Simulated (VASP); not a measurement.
# TiI3 (P6_3/mcm) in VASP: a series of runs

The runs below take TiI3 through single point, with LDA+U.

Program: VASP 6.6.1. These are calculated values, not measurements. Logs are shortened: lines on timing, memory, paths and dates and some standing lists are left out, and cuts for length are marked.

## Step 1: The cell of the first run

Symmetry: P6_3/mcm, No. 193, hexagonal system. The conventional cell has a = 7.142 Å, b = 7.142 Å, c = 6.510 Å, α = 90.00°, β = 90.00°, γ = 120.00°. Within 3.7 Å of Ti (site symmetry -3m) lie 6 I at 2.79 Å and 2 Ti at 3.26 Å. I (site symmetry m2m) has 2 Ti at 2.79 Å within 3.7 Å.

## Step 2: Single point, LDA+U, collinear spin

INCAR reads:

```
PREC     = Accurate       # precision mode
ENCUT    = 520            # plane-wave cutoff, eV
EDIFF    = 1E-6           # SCF threshold, eV
ISMEAR   = 0              # smearing method
SIGMA    = 0.05           # smearing width, eV
LREAL    = False          # projectors in reciprocal space
LASPH    = True           # aspherical terms in the spheres
NELM     = 150            # most SCF steps
ALGO     = Normal         # electronic algorithm
ISIF     = 2              # what is computed and relaxed
LWAVE    = False          # write WAVECAR
LCHARG   = True           # write CHGCAR
ISPIN    = 2              # spin polarisation
MAGMOM   = 1 -1 0 0 0 0 0 0 # initial moments
LORBIT   = 11             # projections on sites
LMAXMIX  = 4              # l up to which the mixer works
LDAU     = True           # DFT+U
LDAUTYPE = 2            
LDAUL    = 2 -1           # shell
LDAUU    = 4 0            # U, eV
LDAUJ    = 0 0          
LDAUPRINT= 1            
GGA      = CA             # functional
LELF     = True           # ELF
LVHAR    = True         
NBANDS   = 47             # bands
```

KPOINTS reads:

```
regular mesh
0
Gamma
  3 3 3
```

POSCAR reads:

```
TiI3
1.0
    7.1416008900      0.0000000000      0.0000000000
   -3.5708004500      6.1848078000      0.0000000000
    0.0000000000      0.0000000000      6.5101996400
Ti I
2 6
Direct
    0.0000000000      0.0000000000      0.0000000000
    0.0000000000      0.0000000000      0.5000000000
    0.3170500000      0.0000000000      0.2500000000
    0.3170500000      0.3170500000      0.7500000000
    0.0000000000      0.3170500000      0.2500000000
    0.6829500000      0.0000000000      0.7500000000
    0.6829500000      0.6829500000      0.2500000000
    0.0000000000      0.6829500000      0.7500000000
```

Potentials or basis: VASP PAW LDA potentials, release 64 (Ti_sv, I).

Command:

```
$ cat potpaw_LDA.64/Ti_sv/POTCAR potpaw_LDA.64/I/POTCAR > POTCAR
$ mpirun -np 1 vasp_std > vasp.out
```

OUTCAR:

```text
PREC = Accurate
   ENCUT = 520
   EDIFF = 1E-6
   ISMEAR = 0
   LREAL = False
   LASPH = True
   NELM = 150
   ISIF = 2
   ISPIN = 2
   LORBIT = 11
   GGA = CA

 ion  position               nearest neighbor table
   1  0.000  0.000  0.000-   3 2.79   6 2.79   4 2.79   7 2.79   5 2.79   8 2.79
   2  0.000  0.000  0.500-   3 2.79   6 2.79   4 2.79   7 2.79   5 2.79   8 2.79
   3  0.317  0.000  0.250-   1 2.79   2 2.79
   4  0.317  0.317  0.750-   1 2.79   2 2.79
   5  0.000  0.317  0.250-   1 2.79   2 2.79
   6  0.683  0.000  0.750-   1 2.79   2 2.79
   7  0.683  0.683  0.250-   1 2.79   2 2.79
   8  0.000  0.683  0.750-   1 2.79   2 2.79

  LATTYP: Found a hexagonal cell.
 ALAT       =     7.1416008900
 C/A-ratio  =     0.9115882756

  Lattice vectors:

 A1 = (   7.1416008900,   0.0000000000,   0.0000000000)
 A2 = (  -3.5708004500,   6.1848078000,   0.0000000000)
 A3 = (   0.0000000000,   0.0000000000,   6.5101996400)

Analysis of symmetry for initial positions (statically):
=====================================================================
 Subroutine PRICEL returns:
 Original cell was already a primitive cell.

 Routine SETGRP: Setting up the symmetry group for a
 hexagonal supercell.

 Subroutine GETGRP returns: Found 24 space group operations
 (whereof 12 operations were pure point group operations)
 out of a pool of 24 trial point group operations.

The static configuration has the point symmetry D_3d.
 The point group associated with its full space group is D_6h.

Analysis of symmetry for dynamics (positions and initial velocities):
=====================================================================
 Subroutine PRICEL returns:
 Original cell was already a primitive cell.

 Routine SETGRP: Setting up the symmetry group for a
 hexagonal supercell.

 Subroutine GETGRP returns: Found 24 space group operations
 (whereof 12 operations were pure point group operations)
 out of a pool of 24 trial point group operations.

The dynamic configuration has the point symmetry D_3d.
 The point group associated with its full space group is D_6h.

Analysis of structural, dynamic, and magnetic symmetry:
=====================================================================
 Subroutine PRICEL returns:
 Original cell was already a primitive cell.

 Routine SETGRP: Setting up the symmetry group for a
 hexagonal supercell.

 Subroutine GETGRP returns: Found 24 space group operations
 (whereof 12 operations were pure point group operations)
 out of a pool of 24 trial point group operations.

The overall configuration has the point symmetry D_3d.
 The point group associated with its full space group is D_6h.

 Subroutine INISYM returns: Found 24 space group operations
 (whereof 12 operations are pure point group operations),
 and found     1 'primitive' translations

----------------------------------------------------------------------------------------

                                     Primitive cell

  volume of cell :     287.5518

  direct lattice vectors                    reciprocal lattice vectors
     7.141600890  0.000000000  0.000000000     0.140024627  0.080843256  0.000000000
    -3.570800450  6.184807800  0.000000000     0.000000000  0.161686512  0.000000000
     0.000000000  0.000000000  6.510199640     0.000000000  0.000000000  0.153605120

  length of vectors
     7.141600890  7.141600897  6.510199640     0.161686512  0.161686512  0.153605120

  position of ions in fractional coordinates (direct lattice)
     0.000000000  0.000000000  0.000000000
     0.000000000  0.000000000  0.500000000
     0.317050000  0.000000000  0.250000000
     0.317050000  0.317050000  0.750000000
     0.000000000  0.317050000  0.250000000
     0.682950000  0.000000000  0.750000000
[... 132 lines left out ...]
  o =  0.0426  v =  0.0000  0.0000  0.0000  0.0000  0.0000  0.7063  0.6110 -0.0000 -0.2340  0.2705      0.0000  0.0000  0.0000  0.0000  0.0000  0.0000  0.0000  0.0000  0.0000  0.0000
  o =  0.0540  v =  0.0000  0.0000  0.0000  0.0000  0.0000  0.0000  0.0000  1.0000 -0.0000  0.0000      0.0000  0.0000  0.0000  0.0000  0.0000  0.0000  0.0000  0.0000  0.0000  0.0000
  o =  0.0541  v = -0.2676 -0.2373 -0.0000 -0.6196  0.6987  0.0000  0.0000  0.0000  0.0000  0.0000      0.0000  0.0000  0.0000  0.0000  0.0000  0.0000  0.0000  0.0000  0.0000  0.0000
  o =  0.0541  v =  0.6987  0.6196 -0.0000 -0.2373  0.2676  0.0000  0.0000  0.0000  0.0000  0.0000      0.0000  0.0000  0.0000  0.0000  0.0000  0.0000  0.0000  0.0000  0.0000  0.0000
  o =  0.1644  v =  0.0000  0.0000  0.0000  0.0000  0.0000  0.2340 -0.2705 -0.0000 -0.7063 -0.6110      0.0000  0.0000  0.0000  0.0000  0.0000  0.0000  0.0000  0.0000  0.0000  0.0000
  o =  0.1644  v =  0.0000  0.0000  0.0000  0.0000  0.0000 -0.6110  0.7063 -0.0000 -0.2705 -0.2340      0.0000  0.0000  0.0000  0.0000  0.0000  0.0000  0.0000  0.0000  0.0000  0.0000
  o =  0.1997  v =  0.2373 -0.2676  0.0000 -0.6987 -0.6196  0.0000  0.0000  0.0000  0.0000  0.0000      0.0000  0.0000  0.0000  0.0000  0.0000  0.0000  0.0000  0.0000  0.0000  0.0000
  o =  0.1997  v = -0.6196  0.6987  0.0000 -0.2676 -0.2373  0.0000  0.0000  0.0000  0.0000  0.0000      0.0000  0.0000  0.0000  0.0000  0.0000  0.0000  0.0000  0.0000  0.0000  0.0000
  o =  0.7913  v =  0.0000 -0.0000  1.0000  0.0000  0.0000  0.0000  0.0000  0.0000  0.0000  0.0000      0.0000  0.0000  0.0000  0.0000  0.0000  0.0000  0.0000  0.0000  0.0000  0.0000

atom =   2  type =  1  l = 2

 onsite density matrix

spin component  1

  0.0947  0.0602  0.0000 -0.0000 -0.0000
  0.0602  0.1122  0.0000 -0.0000 -0.0000
  0.0000  0.0000  0.0540 -0.0000  0.0000
 -0.0000 -0.0000 -0.0000  0.1122 -0.0602
 -0.0000 -0.0000  0.0000 -0.0602  0.0947

spin component  2

  0.1182  0.0723  0.0000 -0.0000 -0.0000
  0.0723  0.1356  0.0000 -0.0000 -0.0000
  0.0000  0.0000  0.7913 -0.0000  0.0000
 -0.0000 -0.0000 -0.0000  0.1356 -0.0723
 -0.0000 -0.0000  0.0000 -0.0723  0.1182

 occupancies and eigenvectors

  o =  0.0426  v = -0.2705  0.2340 -0.0000  0.6110  0.7063  0.0000  0.0000  0.0000  0.0000  0.0000      0.0000  0.0000  0.0000  0.0000  0.0000  0.0000  0.0000  0.0000  0.0000  0.0000
  o =  0.0426  v =  0.7063 -0.6110 -0.0000  0.2340  0.2705  0.0000  0.0000  0.0000  0.0000  0.0000      0.0000  0.0000  0.0000  0.0000  0.0000  0.0000  0.0000  0.0000  0.0000  0.0000
  o =  0.0540  v =  0.0000 -0.0000  1.0000  0.0000  0.0000  0.0000  0.0000  0.0000  0.0000  0.0000      0.0000  0.0000  0.0000  0.0000  0.0000  0.0000  0.0000  0.0000  0.0000  0.0000
  o =  0.0541  v =  0.0000  0.0000  0.0000  0.0000  0.0000 -0.2676  0.2373 -0.0000  0.6196  0.6987      0.0000  0.0000  0.0000  0.0000  0.0000  0.0000  0.0000  0.0000  0.0000  0.0000
  o =  0.0541  v =  0.0000  0.0000  0.0000  0.0000  0.0000  0.6987 -0.6196 -0.0000  0.2373  0.2676      0.0000  0.0000  0.0000  0.0000  0.0000  0.0000  0.0000  0.0000  0.0000  0.0000
  o =  0.1644  v =  0.2340  0.2705 -0.0000  0.7063 -0.6110  0.0000  0.0000  0.0000  0.0000  0.0000      0.0000  0.0000  0.0000  0.0000  0.0000  0.0000  0.0000  0.0000  0.0000  0.0000
  o =  0.1644  v = -0.6110 -0.7063 -0.0000  0.2705 -0.2340  0.0000  0.0000  0.0000  0.0000  0.0000      0.0000  0.0000  0.0000  0.0000  0.0000  0.0000  0.0000  0.0000  0.0000  0.0000
  o =  0.1997  v =  0.0000  0.0000  0.0000  0.0000  0.0000  0.2373  0.2676  0.0000  0.6987 -0.6196      0.0000  0.0000  0.0000  0.0000  0.0000  0.0000  0.0000  0.0000  0.0000  0.0000
  o =  0.1997  v =  0.0000  0.0000  0.0000  0.0000  0.0000 -0.6196 -0.6987  0.0000  0.2676 -0.2373      0.0000  0.0000  0.0000  0.0000  0.0000  0.0000  0.0000  0.0000  0.0000  0.0000
  o =  0.7913  v =  0.0000  0.0000  0.0000  0.0000  0.0000  0.0000  0.0000  1.0000 -0.0000  0.0000      0.0000  0.0000  0.0000  0.0000  0.0000  0.0000  0.0000  0.0000  0.0000  0.0000

 number of electron      66.0000016 magnetization      -0.0000000

 Free energy of the ion-electron system (eV)
  ---------------------------------------------------
  ext. energy  EPLUGINS =         0.00000000
  ---------------------------------------------------
  free energy    TOTEN  =       -30.65678187 eV

  energy without entropy =      -30.65678187  energy(sigma->0) =      -30.65678187

 E-fermi :   3.5138     XC(G=0):  -8.7874

 val. band max:        3.2421208060   @ k =   0.3333   0.3333   0.3333
 cond. band min:       4.8652355624   @ k =   0.3333   0.3333   0.3333
 fundamental gap:      1.6231147565
 Fermi energy:         3.5138489162

 spin component 1

 k-point     1 :       0.0000    0.0000    0.0000
  band No.  band energies     occupation
      1     -54.2920      1.00000
      2     -53.5335      1.00000
      3     -31.0381      1.00000
      4     -31.0381      1.00000
      5     -30.6036      1.00000
      6     -30.4714      1.00000
[... 277 lines left out ...]
     44       8.5408      0.00000
     45       8.7942      0.00000
 Fermi energy:         3.5138489162

 spin component 2

 k-point     1 :       0.0000    0.0000    0.0000
  band No.  band energies     occupation
      1     -54.2920      1.00000
      2     -53.5335      1.00000
      3     -31.0381      1.00000
      4     -31.0381      1.00000
      5     -30.6036      1.00000
      6     -30.4714      1.00000
[... 277 lines left out ...]
     44       8.7312      0.00000
     45       8.8288      0.00000
 [bands above 45 left out]

------------------------ aborting loop because EDIFF is reached ----------------------------------------

  FORCE on cell =-STRESS in cart. coord.  units (eV):
  Direction    XX          YY          ZZ          XY          YZ          ZX
  --------------------------------------------------------------------------------------
  -------------------------------------------------------------------------------------
  Total       -0.8002182     -0.8002182     -0.3479403      0.0000000      0.0000000     -0.0000000
  in kB       -4.4586451     -4.4586452     -1.9386490      0.0000000      0.0000000     -0.0000000
  external PRESSURE =      -3.6186464 kB  Pullay stress =       0.0000000 kB

 VOLUME and BASIS-vectors are now :
 -----------------------------------------------------------------------------
  energy-cutoff  :      520.00
  volume of cell :      287.55
      direct lattice vectors                 reciprocal lattice vectors
     7.141600890  0.000000000  0.000000000     0.140024627  0.080843256  0.000000000
    -3.570800450  6.184807800  0.000000000     0.000000000  0.161686512  0.000000000
     0.000000000  0.000000000  6.510199640     0.000000000  0.000000000  0.153605120

 POSITION                                       TOTAL-FORCE (eV/Angst)
 -----------------------------------------------------------------------------------
      0.00000      0.00000      0.00000        -0.000000      0.000000     -0.000000
      0.00000      0.00000      3.25510        -0.000000      0.000000     -0.000000
      2.26424      0.00000      1.62755         0.047584      0.000000      0.000000
      1.13212      1.96089      4.88265         0.023792      0.041209      0.000000
     -1.13212      1.96089      1.62755        -0.023792      0.041209      0.000000
      4.87736      0.00000      4.88265        -0.047584      0.000000      0.000000
      2.43868      4.22391      1.62755        -0.023792     -0.041209     -0.000000
     -2.43868      4.22391      4.88265         0.023792     -0.041209      0.000000
 -----------------------------------------------------------------------------------
    total drift:                                0.000000     -0.000000      0.000000

  FREE ENERGIE OF THE ION-ELECTRON SYSTEM (eV)
  ---------------------------------------------------
  free  energy   TOTEN  =       -30.6567818652 eV

  energy  without entropy=      -30.6567818652  energy(sigma->0) =      -30.65678187

 total charge

# of ion       s       p       d       tot
------------------------------------------
    1        2.166   6.119   1.749  10.034
    2        2.166   6.119   1.749  10.034
    3        1.516   2.796   0.020   4.332
    4        1.516   2.796   0.020   4.332
    5        1.516   2.796   0.020   4.332
    6        1.516   2.796   0.020   4.332
    7        1.516   2.796   0.020   4.332
    8        1.516   2.796   0.020   4.332
--------------------------------------------------
tot         13.427  29.012   3.619  46.059

 magnetization (x)

# of ion       s       p       d       tot
------------------------------------------
    1        0.006   0.007   0.827   0.841
    2       -0.006  -0.007  -0.827  -0.841
    3        0.000   0.000   0.000   0.000
    4        0.000   0.000   0.000   0.000
    5        0.000   0.000   0.000   0.000
    6        0.000   0.000   0.000   0.000
    7        0.000   0.000   0.000   0.000
    8        0.000   0.000   0.000   0.000
--------------------------------------------------
tot          0.000   0.000   0.000   0.000
```

Run time: 2.7 min. Hardware: 1 thread of AMD EPYC 9R14 (Zen 4), shared host; peak memory 0.33 GiB.

Results:

```
Free energy                                           : -30.6568 eV
Pressure                                              : -0.4 GPa
Largest force                                         : 0.048 eV/Å
Band gap on the k mesh                                : 1.62 eV
Net moment                                            : 0.00 μB per cell
Site moments                                          : Ti +0.84, -0.84; I +0.00 μB
Valence electrons inside the program's atomic spheres : Ti 10.03; I 4.33
```

Forces on the atoms (eV/Å):
```
Ti   0.000  0.000  0.000
Ti   0.000  0.000  0.000
I    0.048  0.000  0.000
I    0.024  0.041  0.000
I   -0.024  0.041  0.000
I   -0.048  0.000  0.000
I   -0.024 -0.041  0.000
I    0.024 -0.041  0.000
```

Eigenvalues of the final occupation matrices:
```
    site  spin  trace               eigenvalues
site 1 d     1   1.30  0.05 0.05 0.20 0.20 0.79
site 1 d     2   0.47  0.04 0.04 0.05 0.16 0.16
site 2 d     1   0.47  0.04 0.04 0.05 0.16 0.16
site 2 d     2   1.30  0.05 0.05 0.20 0.20 0.79
```

Caveat: spin-orbit coupling is left out, which moves the levels of the heavy elements.

## Step 3: Single point, LDA+U, collinear spin

INCAR reads:

```
PREC = Accurate
ENCUT = 520
EDIFF = 1E-6
ISMEAR = 0
SIGMA = 0.05
LREAL = F
LASPH = T
NELM = 150
ALGO = Normal
ISIF = 2
LWAVE = F
LCHARG = T
ISPIN = 2
MAGMOM = 0.99 -0.99 0 0 0 0 0 0
LORBIT = 11
LMAXMIX = 4
LDAU = T
LDAUTYPE = 2
LDAUL = 2 -1
LDAUU = 4 0
LDAUJ = 0 0
LDAUPRINT = 1
LELF = T
LVHAR = T
NBANDS = 47
```

KPOINTS reads:

```
Automatic mesh
0
Gamma
  3 3 3
```

POSCAR is that of step 2.

Potentials or basis: VASP PAW LDA potentials, release 64 (Ti_sv, I).

Command:

```
$ cat potpaw_LDA.64/Ti_sv/POTCAR potpaw_LDA.64/I/POTCAR > POTCAR
$ mpirun -np 1 vasp_std > vasp.out
```

Wall time 2.4 min (1 thread of AMD EPYC 9R14 (Zen 4), shared host); peak memory 0.34 GiB.

It converged, with:

```
Free energy                                           : -30.6568 eV
Pressure                                              : -0.4 GPa
Largest force                                         : 0.048 eV/Å
Band gap on the k mesh                                : 1.62 eV
Net moment                                            : 0.00 μB per cell
Site moments                                          : Ti +0.84, -0.84; I +0.00 μB
Valence electrons inside the program's atomic spheres : Ti 10.03; I 4.33
```

Forces in eV/Å, atoms in the order of the input:
```
Ti   0.000  0.000  0.000
Ti   0.000  0.000  0.000
I    0.048  0.000  0.000
I    0.024  0.041  0.000
I   -0.024  0.041  0.000
I   -0.048  0.000  0.000
I   -0.024 -0.041  0.000
I    0.024 -0.041  0.000
```

Stress tensor (GPa, compression positive):
```
-0.45  0.00  0.00
 0.00 -0.45  0.00
 0.00  0.00 -0.19
```

Levels at points of the mesh, in eV from the valence-band top:
Spin up:
```
           k point  band 29  band 30  band 31  band 32  band 33  band 34  band 35  band 36  band 37  band 38
(0.00, 0.00, 0.00)    -1.06    -0.85    -0.31    -0.31    -0.20     1.89     1.89     2.24     2.24     2.39
```
Spin down:
```tsv
k point	band 29	band 30	band 31	band 32	band 33	band 34	band 35	band 36	band 37	band 38
(0.00, 0.00, 0.00)	-1.06	-0.85	-0.31	-0.31	-0.20	1.89	1.89	2.24	2.24	2.39
```

Eigenvalues of the final occupation matrices:
```tsv
site	spin	trace	eigenvalues
site 1 d	1	1.30	0.05 0.05 0.20 0.20 0.79
site 1 d	2	0.47	0.04 0.04 0.05 0.16 0.16
site 2 d	1	0.47	0.04 0.04 0.05 0.16 0.16
site 2 d	2	1.30	0.05 0.05 0.20 0.20 0.79
```

Caveat: spin-orbit coupling is left out, which moves the levels of the heavy elements.

[end of part 1 of 2]
